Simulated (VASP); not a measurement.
Set up this calculation in VASP 6.6.1, as the native input.

| Item | Value |
| --- | --- |
| Task | single point |
| Functional | PBE |
| Potentials or basis | VASP PAW PBE potentials, release 64 (Mn_pv, Ru_pv, Se) |
| Cutoff | 520 eV |
| k mesh | 2 × 2 × 3 |
| Occupations | gaussian, width 0.15 eV |
| Spin | collinear spin, ferromagnetic start |
| Starting moments | [4.0, 4.0, 1.0, 0.0, 0.0, 0.0, 0.0] μB |
| Dipole correction | no |
| Further INCAR settings | ALGO = Normal; EDIFF = 1e-07; NBANDS = 45 |

The structure of Mn2RuSe4 lies in POSCAR:

```
Mn2RuSe4
1.0
    8.0749290644      0.0000000000      0.0000000000
   -4.0374645322      6.9930937036      0.0000000000
    0.0000000000      0.0000000000      4.5467107817
Mn Ru Se
2 1 4
Direct
    0.3333333333      0.6666666667      0.5239456529
    0.6666666667      0.3333333333      0.4760543471
    0.0000000000      0.0000000000      0.0000000000
    0.5000000000      0.0000000000      0.5000000000
    0.0000000000      0.5000000000      0.5000000000
    0.5000000000      0.5000000000      0.5000000000
    0.0000000000      0.0000000000      0.5000000000
```

The cell was generated, and may not be a known phase.

The input as run:

INCAR

```
SYSTEM = Mn2RuSe4
PREC = Accurate
ENCUT = 520
EDIFF = 1E-7
ISMEAR = 0
SIGMA = 0.15
LREAL = .False.
LASPH = .True.
NELM = 150
ALGO = Normal
ISIF = 2
LWAVE = .False.
LCHARG = .False.
ISPIN = 2
MAGMOM = 4 4 1 0 0 0 0
LORBIT = 11
LMAXMIX = 4
GGA = PE
NBANDS = 45
```

KPOINTS

```
Automatic mesh
0
Gamma
  2 2 3
  0 0 0
```

Potentials or basis: VASP PAW PBE potentials, release 64 (Mn_pv, Ru_pv, Se).

The run is started by

```sh
$ cat potpaw_PBE.64/Mn_pv/POTCAR potpaw_PBE.64/Ru_pv/POTCAR potpaw_PBE.64/Se/POTCAR > POTCAR
$ mpirun -np 1 vasp_std > vasp.out
```

It gave:

```json
{"Pressure": "-0.3 GPa", "Largest force": "0.039 eV/Å", "Band gap on the k mesh": "zero (filled and empty bands overlap)", "Net moment": "9.99 μB per cell", "Site moments": "Mn +3.87; Ru +1.43; Se -0.05, -0.08 (each value once) μB", "Valence electrons inside the program's atomic spheres": "Mn 11.46; Ru 12.45; Se 3.85"}
```

Caveat: the k points lie up to 0.46 Å⁻¹ apart, too coarse for converged energies and pressures of a metal; semilocal functionals often make such compounds metallic where correlation or magnetic order opens a gap, which also shifts bond lengths; the run started ferromagnetic, and an antiferromagnetic order may lie lower in energy.

It took 110 s on 1 thread of AMD EPYC 9R45 96-Core Processor (Zen 5) (shared host), peak memory 0.45 GiB.
